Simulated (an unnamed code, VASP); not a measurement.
## CuO, level by level in two programs

```xyz
4
Lattice="2.3574 -1.7226 0.0000 2.3574 1.7226 0.0000 -0.8557 0.0000 5.0914" Properties=species:S:1:pos:R:3 pbc="T T T"
Cu    0.7509   -0.8613    2.5457
Cu    1.1787    0.8613    0.0000
O     1.7156    0.2811    3.8185
O     2.1434   -0.2811    1.2728
```

Single points on this cell with VASP 6.6.1 and the unnamed code. Each row is one pair of runs. Alike in all rows: spin: off; k mesh: 10 × 10 × 5; smearing: fermi-dirac, width 0.05 eV; VASP's potentials, cutoff: VASP PAW PBE potentials, release 64 (Cu_sv_GW, O), 820 eV; the unnamed code's potentials, cutoff: unnamed-code PAW, 420 eV.

```tsv
level	gap on the k mesh at the Fermi level (eV), VASP	gap on the k mesh at the Fermi level (eV), the unnamed code	pressure (GPa), VASP	pressure (GPa), the unnamed code	rms of the force components (eV/Å), VASP	rms of the force components (eV/Å), the unnamed code
SVWN5	none	none	-13.4	-12.8	0.211	0.216
PBE+D3(BJ)	none	none	-3.1	-2.2	0.129	0.132
revPBE	none	none	5.3	6.1	0.109	0.111
```

Pressure (GPa): the two programs differ by at most 0.91; rms of the force components (eV/Å): the two programs differ by at most 0.0051.

A gap of «none» marks a metal or a gap that the smearing closes.

The unnamed code was a development build.
